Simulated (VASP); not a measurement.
A run of VASP 6.6.1:

The input INCAR:

```
  PREC = Accurate
  ENCUT = 520
  EDIFF = 1E-6
  ISMEAR = -1
  SIGMA = 0.01
  LREAL = F
  LASPH = T
  NELM = 120
  ALGO = Normal
  ISIF = 2
  LWAVE = F
  LCHARG = F
  GGA = PE
  NBANDS = 81
  GGA_COMPAT = F
```

KPOINTS

```
Automatic mesh
0
Gamma
  1 1 1
  0.25 0.25 0.25
```

File POSCAR:

```
MgSi7O16
1.0
    0.0000000000      5.0813926894      7.0944098913
    5.0813926894      0.0000000000      7.0944098913
    5.0813926894      5.0813926894      0.0000000000
Si Mg O
7 1 16
Direct
    0.2538921071      0.2484732272      0.4468827563
    0.7535259204      0.7439255667      0.9507054989
    0.0529242484      0.6899743614      0.1492099726
    0.5848918559      0.1601508215      0.6117126116
    0.4108930024      0.8401874063      0.3594670684
    0.9498838516      0.3072772939      0.8850121515
   -0.0034485492      0.0013952419      0.3077303893
    0.4996176989      0.4955777886      0.7951652023
    0.1338397103      0.2104370636      0.6844686296
    0.5684829643      0.7513421741      0.1462818109
    0.4457220202      0.3317445705      0.7514788784
    0.9410389271      0.8704946914      0.2750334004
    0.4532924916      0.2265584849      0.4494039005
    0.8873905404      0.7726894273      1.0189215836
    0.2085384257      0.8452014558      0.4006737812
    0.7542106302      0.3254855216      0.8884761319
    0.0394963360      0.1483323672      0.0972868466
    0.5271122821      0.6889971100      0.5517991409
    0.3367520216      0.0761739573      0.3272890309
    0.9007461603      0.5269628173      0.8729617979
    0.2675667996      0.6482084835      0.9994159900
    0.7979614674      0.1432560854      0.4754274856
    0.0937082502      0.4776311219      0.3202614996
    0.6475045067      0.9319817108      0.7584148018
```

Potentials or basis: VASP PAW PBE potentials, release 64 (Si, Mg, O).

Run with:

```console
$ cat potpaw_PBE.64/Si/POTCAR potpaw_PBE.64/Mg/POTCAR potpaw_PBE.64/O/POTCAR > POTCAR
$ mpirun -np 1 vasp_std > vasp.out
```

Hardware: 1 thread of Intel Xeon 8481C, with other jobs on the host.

How long does it take, and how much memory?

Wall time 8.1 min on 1 thread of Intel Xeon 8481C, on a shared host, peak memory 0.64 GiB. Counts: scf iterations 26, k points 4.
